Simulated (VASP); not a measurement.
# BP (Imm2) in VASP: notebook

Runs on BP. Level: LDA. Tasks: single point.

Everything below comes from runs of VASP 6.6.1. Logs are shortened: lines on timing, memory, paths and dates and some standing lists are left out, and cuts for length are marked.

**1. The cell of the first run**

Symmetry: Imm2, No. 44, orthorhombic system. The conventional cell has a = 3.163 Å, b = 3.179 Å, c = 4.473 Å, α = 90.00°, β = 90.00°, γ = 90.00°. Within 2.6 Å of B (site symmetry mm2) lie 4 P at 1.94 Å. Within 2.6 Å of P (site symmetry mm2) lie 4 B at 1.94 Å.

**2. Single point, LDA**

INCAR

```
PREC     = Accurate       # precision mode
ENCUT    = 500            # plane-wave cutoff, eV
EDIFF    = 1E-6           # SCF threshold, eV
ISMEAR   = 0              # smearing method
SIGMA    = 0.02           # smearing width, eV
LREAL    = False          # projectors in reciprocal space
LASPH    = True           # aspherical terms in the spheres
NELM     = 120            # most SCF steps
ALGO     = Normal         # electronic algorithm
ISIF     = 2              # what is computed and relaxed
LWAVE    = False          # write WAVECAR
LCHARG   = False          # write CHGCAR
NBANDS   = 16             # bands
GGA_COMPAT= False
```

KPOINTS

```
regular mesh
0
Gamma
  8 6 8
```

POSCAR

```
BP
1.0
    3.1628446873      0.0000000000      0.0000000000
    0.0000000000      4.4729378524      0.0000000000
    0.0000000000      0.0000000000      3.1788484393
B P
2 2
Direct
    0.0000000000      0.0002389462      0.0000000000
    0.5000000000      0.5002389462      0.5000000000
    0.0000000000      0.2497610538      0.5000000000
    0.5000000000      0.7497610538      0.0000000000
```

Potentials or basis: VASP PAW LDA potentials, release 64 (B, P).

Launch:

```console
$ cat potpaw_LDA.64/B/POTCAR potpaw_LDA.64/P/POTCAR > POTCAR
$ mpirun -np 1 vasp_std > vasp.out
```

OUTCAR:

```text
PREC = Accurate
   ENCUT = 500
   EDIFF = 1E-6
   ISMEAR = 0
   LREAL = False
   LASPH = True
   NELM = 120
   ISIF = 2

 ion  position               nearest neighbor table
   1  0.000  0.000  0.000-   4 1.94   4 1.94   3 1.94   3 1.94
   2  0.500  0.500  0.500-   3 1.94   3 1.94   4 1.94   4 1.94
   3  0.000  0.250  0.500-   2 1.94   2 1.94   1 1.94   1 1.94
   4  0.500  0.750  0.000-   1 1.94   1 1.94   2 1.94   2 1.94

  LATTYP: Found a simple orthorhombic cell.
 ALAT       =     3.1628446873
 B/A-ratio  =     1.0050599234
 C/A-ratio  =     1.4142135624

  Lattice vectors:

 A1 = (  -3.1628446873,   0.0000000000,   0.0000000000)
 A2 = (   0.0000000000,   0.0000000000,   3.1788484393)
 A3 = (   0.0000000000,   4.4729378524,   0.0000000000)

Analysis of symmetry for initial positions (statically):
=====================================================================
 Subroutine PRICEL returns following result:

  LATTYP: Found a body centered orthorhombic cell.
 ALAT       =     3.1628446873
 B/A-ratio  =     1.0050599234
 C/A-ratio  =     1.4142135624

  Lattice vectors:

 A1 = (   1.5814223436,   2.2364689262,   1.5894242196)
 A2 = (  -1.5814223437,   2.2364689262,  -1.5894242196)
 A3 = (  -1.5814223437,  -2.2364689262,   1.5894242197)

   2 primitive cells build up your supercell.

 Routine SETGRP: Setting up the symmetry group for a
 simple orthorhombic supercell.

 Subroutine GETGRP returns: Found  4 space group operations
 (whereof  4 operations were pure point group operations)
 out of a pool of  8 trial point group operations.

The static configuration has the point symmetry C_2v.

Analysis of symmetry for dynamics (positions and initial velocities):
=====================================================================
 Subroutine PRICEL returns following result:

  LATTYP: Found a body centered orthorhombic cell.
 ALAT       =     3.1628446873
 B/A-ratio  =     1.0050599234
 C/A-ratio  =     1.4142135624

  Lattice vectors:

 A1 = (   1.5814223436,   2.2364689262,   1.5894242196)
 A2 = (  -1.5814223437,   2.2364689262,  -1.5894242196)
 A3 = (  -1.5814223437,  -2.2364689262,   1.5894242197)

   2 primitive cells build up your supercell.

 Routine SETGRP: Setting up the symmetry group for a
 simple orthorhombic supercell.

 Subroutine GETGRP returns: Found  4 space group operations
 (whereof  4 operations were pure point group operations)
 out of a pool of  8 trial point group operations.

The dynamic configuration has the point symmetry C_2v.

 Subroutine INISYM returns: Found  4 space group operations
 (whereof  4 operations are pure point group operations),
 and found     2 'primitive' translations

----------------------------------------------------------------------------------------

                                     Primitive cell

  volume of cell :      22.4859

  direct lattice vectors                    reciprocal lattice vectors
     1.581422344  2.236468926  1.589424220     0.000000000  0.223566710  0.314579326
    -1.581422344  2.236468926 -1.589424220    -0.316171073  0.223566710 -0.000000000
    -1.581422344 -2.236468926  1.589424220    -0.316171073 -0.000000000  0.314579326

  length of vectors
     3.166853207  3.166853207  3.166853207     0.385930339  0.387228901  0.446009305

  position of ions in fractional coordinates (direct lattice)
     0.000238946  0.000238946  1.000000000
     0.749761054  0.249761054  0.500000000

  ion indices of the primitive-cell ions
   primitive index   ion index
                 1           1
                 2           3

----------------------------------------------------------------------------------------

 KPOINTS: regular mesh

Automatic generation of k-mesh.
 Grid dimensions read from file:
 generate k-points for:    8    6    8

 Generating k-lattice:

  Cartesian coordinates                     Fractional coordinates (reciprocal lattice)
     0.039521384  0.000000000  0.000000000     0.125000000  0.000000000  0.000000000
     0.000000000  0.037261118  0.000000000     0.000000000  0.166666667  0.000000000
     0.000000000  0.000000000  0.039322416     0.000000000  0.000000000  0.125000000

  Length of vectors
     0.039521384  0.037261118  0.039322416

  Shift w.r.t. Gamma in fractional coordinates (k-lattice)
     0.000000000  0.000000000  0.000000000

 Subroutine IBZKPT returns following result:
 ===========================================

 Found    100 irreducible k-points:

 Following reciprocal coordinates:
            Coordinates               Weight
  0.000000  0.000000  0.000000      1.000000
  0.125000  0.000000  0.000000      2.000000
  0.250000  0.000000  0.000000      2.000000
  0.375000  0.000000  0.000000      2.000000
  0.500000  0.000000  0.000000      1.000000
  0.000000  0.166667  0.000000      2.000000
[... 16 lines left out ...]
  0.250000  0.000000  0.125000      4.000000
  0.375000  0.000000  0.125000      4.000000
 [... further k-points ...]
   k-points           NKPTS =    100   k-points in BZ     NKDIM =    100   number of bands    NBANDS=     16
   number of dos      NEDOS =    301   number of ions     NIONS =      4
   total plane-waves  NPLWV =  20736
   dimension x,y,z NGX =    24 NGY =   36 NGZ =   24
   dimension x,y,z NGXF=    48 NGYF=   72 NGZF=   48
   ions per type =               2   2
   NGX,Y,Z   is equivalent  to a cutoff of  12.61, 13.38, 12.55 a.u.
   NGXF,Y,Z  is equivalent  to a cutoff of  25.23, 26.76, 25.10 a.u.
 SYSTEM =  unknown system
   PREC   = accura    normal or accurate (medium, high low for compatibility)
   ISTART =      0    job   : 0-new  1-cont  2-samecut
   ICHARG =      2    charge: 1-file 2-atom 10-const
   ISPIN  =      1    spin polarized calculation?
   LNONCOLLINEAR =      F non collinear calculations
   LSORBIT =      F    spin-orbit coupling
   LASPH  =      T    aspherical Exc in radial PAW
   ENCUT  =  500.0 eV  36.75 Ry    6.06 a.u.   5.77  8.16  5.80*2*pi/ulx,y,z
   NELM   =    120;   NELMIN=  2; NELMDL= -5     # of ELM steps
   EDIFF  = 0.1E-05   stopping-criterion for ELM
   LREAL  =      F    real-space projection
   EDIFFG = 0.1E-04   stopping-criterion for IOM
   NSW    =      0    number of steps for IOM
   IBRION =     -1    ionic relax: 0-MD 1-quasi-New 2-CG
   NFREE  =      0    steps in history (QN), initial steepest desc. (CG)
   ISIF   =      2    stress and relaxation
   ISYM   =      2    0-nonsym 1-usesym 2-fastsym
   POTIM  = 0.5000    time-step for ionic-motion
   TEBEG  =    0.0;   TEEND  =   0.0 temperature during run
   PSTRESS=    0.0 pullay stress
   NELECT =      16.0000    total number of electrons
   NUPDOWN=      -1.0000    fix difference up-down
   EMIN   =  10.00;   EMAX   =-10.00  energy-range for DOS
   EFERMI =   0.00;   METHOD = LEGACY
   ISMEAR =     0;   SIGMA  =   0.02  broadening in eV -4-tet -1-fermi 0-gaus
   EFERMI_NEDOS =   21; number of points for ismear=-14 and -15
   IALGO  =     38    algorithm
   IMIX   =      4    mixing-type and parameters
     AMIX     =   0.40;   BMIX     =  1.00
     AMIX_MAG =   1.60;   BMIX_MAG =  1.00
  volume/ion in A,a.u.               =      11.24        75.87
  Fermi-wavevector in a.u.,A,eV,Ry     =   1.160027  2.192133 18.308841  1.345662
  Thomas-Fermi vector in A             =   2.296613
   LORBIT       =      0    0 simple, 1 ext, 2 COOP (PROOUT), +10 PAW based schemes
   GGA     = CA    functional components
   LHFCALC =     F    Hartree Fock is set to
   AEXX    =    0.0000 exact exchange contribution
   IVDW    =     0    specifies the selected vdW correction
   LEPSILON=     F    determine dielectric tensor
   LRPA    =     F    only Hartree local field effects (RPA)
 non-spin polarized calculation
 Gauss-broadening in eV      SIGMA  =   0.02
  energy-cutoff  :      500.00
  volume of cell :       44.97
 maximum number of plane-waves:      1176
 NGX is ok and might be reduce to    24
   NGX = 11   NGY = 17   NGZ = 11

 number of electron      15.9999999 magnetization

 Free energy of the ion-electron system (eV)
  ---------------------------------------------------
  ext. energy  EPLUGINS =         0.00000000
  ---------------------------------------------------
  free energy    TOTEN  =       -28.79533008 eV

  energy without entropy =      -28.79533008  energy(sigma->0) =      -28.79533008

 E-fermi :   7.9749     XC(G=0): -11.2466

 val. band max:        7.8851924710   @ k =   0.0000   0.0000   0.0000
 cond. band min:       8.9796525916   @ k =   0.0000   0.1667   0.0000
 fundamental gap:      1.0944601206
 Fermi energy:         7.9749341692

 k-point     1 :       0.0000    0.0000    0.0000
  band No.  band energies     occupation
      1      -7.8626      2.00000
      2      -2.8137      2.00000
      3      -0.7968      2.00000
      4       3.5642      2.00000
      5       3.6521      2.00000
      6       7.8367      2.00000
[... 8 lines left out ...]
     15      19.3999      0.00000
     16      20.2068      0.00000

 k-point     2 :       0.1250    0.0000    0.0000
  band No.  band energies     occupation
      1      -7.6684      2.00000
      2      -2.7420      2.00000
      3      -0.6704      2.00000
      4       2.6401      2.00000
      5       3.7268      2.00000
      6       6.7580      2.00000
[... 8 lines left out ...]
     15      18.9575      0.00000
     16      19.4657      0.00000

 k-point     3 :       0.2500    0.0000    0.0000
  band No.  band energies     occupation
      1      -7.0916      2.00000
      2      -2.7807      2.00000
      3      -0.3573      2.00000
      4       1.3882      2.00000
      5       4.2008      2.00000
      6       4.8129      2.00000
[... 8 lines left out ...]
     15      17.6732      0.00000
     16      17.7776      0.00000

 k-point     4 :       0.3750    0.0000    0.0000
  band No.  band energies     occupation
      1      -6.1556      2.00000
      2      -3.5996      2.00000
      3       0.2054      2.00000
      4       1.4719      2.00000
      5       2.9289      2.00000
      6       3.8879      2.00000
[... 8 lines left out ...]
     15      16.8558      0.00000
     16      17.2861      0.00000

 k-point     5 :       0.5000    0.0000    0.0000
  band No.  band energies     occupation
      1      -4.9239      2.00000
      2      -4.9239      2.00000
      3       1.3394      2.00000
      4       1.3394      2.00000
      5       2.4716      2.00000
      6       2.4716      2.00000
[... 8 lines left out ...]
     15      16.8027      0.00000
     16      16.8027      0.00000

 k-point     6 :       0.0000    0.1667    0.0000
  band No.  band energies     occupation
      1      -7.6900      2.00000
      2      -3.8113      2.00000
      3       0.3918      2.00000
      4       3.7268      2.00000
      5       3.8140      2.00000
      6       7.1748      2.00000
[... 8 lines left out ...]
     15      18.8796      0.00000
     16      19.3760      0.00000
[... 267 lines left out ...]
 k-point    21 :       0.0000    0.0000    0.1250
  band No.  band energies     occupation
      1      -7.6707      2.00000
      2      -2.7509      2.00000
      3      -0.6712      2.00000
      4       2.5783      2.00000
      5       3.8123      2.00000
      6       6.7182      2.00000
[... 8 lines left out ...]
     15      18.9980      0.00000
     16      19.4389      0.00000

 k-point    22 :       0.1250    0.0000    0.1250
  band No.  band energies     occupation
      1      -7.4768      2.00000
      2      -2.6700      2.00000
      3      -0.5551      2.00000
      4       2.7372      2.00000
      5       2.8170      2.00000
      6       6.6434      2.00000
[... 8 lines left out ...]
     15      18.3118      0.00000
     16      18.4832      0.00000

 k-point    23 :       0.2500    0.0000    0.1250
  band No.  band energies     occupation
      1      -6.9015      2.00000
      2      -2.6687      2.00000
      3      -0.2867      2.00000
      4       1.5577      2.00000
      5       3.2432      2.00000
      6       4.7855      2.00000
[... 8 lines left out ...]
     15      16.5844      0.00000
     16      17.2949      0.00000

 k-point    24 :       0.3750    0.0000    0.1250
  band No.  band energies     occupation
      1      -5.9683      2.00000
      2      -3.4369      2.00000
      3       0.2211      2.00000
      4       1.6343      2.00000
      5       2.9135      2.00000
      6       3.9695      2.00000
[... 8 lines left out ...]
     15      15.6908      0.00000
     16      17.8749      0.00000

 [... further k-points ...]
[... 5 lines left out ...]
  --------------------------------------------------------------------------------------
  -------------------------------------------------------------------------------------
  Total        0.5231030      0.4235419     -0.0333662      0.0000000      0.0000000      0.0000000
  in kB       18.6361955     15.0892082     -1.1887119      0.0000000      0.0000000      0.0000000
  external PRESSURE =      10.8455639 kB  Pullay stress =       0.0000000 kB

 VOLUME and BASIS-vectors are now :
 -----------------------------------------------------------------------------
  energy-cutoff  :      500.00
  volume of cell :       44.97
      direct lattice vectors                 reciprocal lattice vectors
     3.162844687  0.000000000  0.000000000     0.316171073  0.000000000  0.000000000
     0.000000000  4.472937852  0.000000000     0.000000000  0.223566710  0.000000000
     0.000000000  0.000000000  3.178848439     0.000000000  0.000000000  0.314579326

 POSITION                                       TOTAL-FORCE (eV/Angst)
 -----------------------------------------------------------------------------------
      0.00000      0.00107      0.00000        -0.000000     -0.000446     -0.000000
      1.58142      2.23754      1.58942        -0.000000     -0.000446     -0.000000
      0.00000      1.11717      1.58942         0.000000      0.000446      0.000000
      1.58142      3.35363      0.00000         0.000000      0.000446      0.000000
 -----------------------------------------------------------------------------------
    total drift:                               -0.000000     -0.000019      0.000000

  FREE ENERGIE OF THE ION-ELECTRON SYSTEM (eV)
  ---------------------------------------------------
  free  energy   TOTEN  =       -28.7953300767 eV

  energy  without entropy=      -28.7953300767  energy(sigma->0) =      -28.79533008
```

Run time: 44 s. Hardware: 1 thread of Intel Xeon 8481C, shared host; peak memory 0.17 GiB.

What came out:

```
Free energy            : -28.7953 eV
Pressure               : 1.1 GPa
Band gap on the k mesh : 1.09 eV
```

Levels at points of the mesh, in eV from the valence-band top:
```
           k point  band 5  band 6  band 7  band 8  band 9  band 10  band 11  band 12
(0.00, 0.00, 0.00)   -4.23   -0.05    0.00    0.00    1.18     1.49     3.39     3.41
(0.50, 0.00, 0.00)   -5.41   -5.41   -2.05   -2.05    3.78     3.78     6.43     6.43
(0.00, 0.50, 0.00)   -2.89   -2.89   -2.81   -2.81    1.72     1.72     4.88     4.88
(0.50, 0.50, 0.00)   -1.85   -1.85   -1.81   -1.81    3.96     3.96     4.65     4.65
(0.00, 0.00, 0.50)   -5.43   -5.43   -1.99   -1.99    3.85     3.85     6.48     6.48
(0.50, 0.00, 0.50)   -4.25   -4.25   -4.25   -4.25    1.22     1.22     1.52     1.52
(0.00, 0.50, 0.50)   -1.80   -1.80   -1.78   -1.78    4.03     4.03     4.70     4.70
(0.50, 0.50, 0.50)   -5.93   -5.93   -5.73   -5.73    5.25     5.25     6.77     6.77
```

A k mesh can miss the band edges.

**3. Single point, LDA**

INCAR

```
PREC = Accurate
ENCUT = 500
EDIFF = 1E-6
ISMEAR = 0
SIGMA = 0.02
LREAL = F
LASPH = T
NELM = 120
ALGO = Normal
ISIF = 2
LWAVE = F
LCHARG = F
GGA = CA
NBANDS = 16
GGA_COMPAT = F
```

KPOINTS is that of step 2.

POSCAR is that of step 2.

Potentials or basis: VASP PAW LDA potentials, release 64 (B, P).

Launch:

```console
$ cat potpaw_LDA.64/B/POTCAR potpaw_LDA.64/P/POTCAR > POTCAR
$ mpirun -np 1 vasp_std > vasp.out
```

Run time: 32 s. Hardware: 1 thread of Intel Xeon 8481C, shared host; peak memory 0.17 GiB.

Results (log left out):

```
Free energy            : -28.7953 eV
Pressure               : 1.1 GPa
Band gap on the k mesh : 1.09 eV
```

Stress tensor (GPa, compression positive):
```
 1.86  0.00  0.00
 0.00  1.51  0.00
 0.00  0.00 -0.12
```

Levels at points of the mesh, in eV from the valence-band top:
```csv
k point,band 4,band 5,band 6,band 7,band 8,band 9,band 10,band 11,band 12,band 13
"(0.00, 0.00, 0.00)",-4.32,-4.23,-0.05,0.00,0.00,1.18,1.49,3.39,3.41,3.47
"(0.50, 0.00, 0.00)",-6.55,-5.41,-5.41,-2.05,-2.05,3.78,3.78,6.43,6.43,7.62
"(0.00, 0.50, 0.00)",-3.64,-2.89,-2.89,-2.81,-2.81,1.72,1.72,4.88,4.88,7.85
"(0.50, 0.50, 0.00)",-9.30,-1.85,-1.85,-1.81,-1.81,3.96,3.96,4.65,4.65,4.71
"(0.00, 0.00, 0.50)",-6.54,-5.43,-5.43,-1.99,-1.99,3.85,3.85,6.48,6.48,7.68
"(0.50, 0.00, 0.50)",-8.71,-4.25,-4.25,-4.25,-4.25,1.22,1.22,1.52,1.52,12.31
"(0.00, 0.50, 0.50)",-9.30,-1.80,-1.80,-1.78,-1.78,4.03,4.03,4.70,4.70,4.71
"(0.50, 0.50, 0.50)",-8.11,-5.93,-5.93,-5.73,-5.73,5.25,5.25,6.77,6.77,7.42
```

A k mesh can miss the band edges.
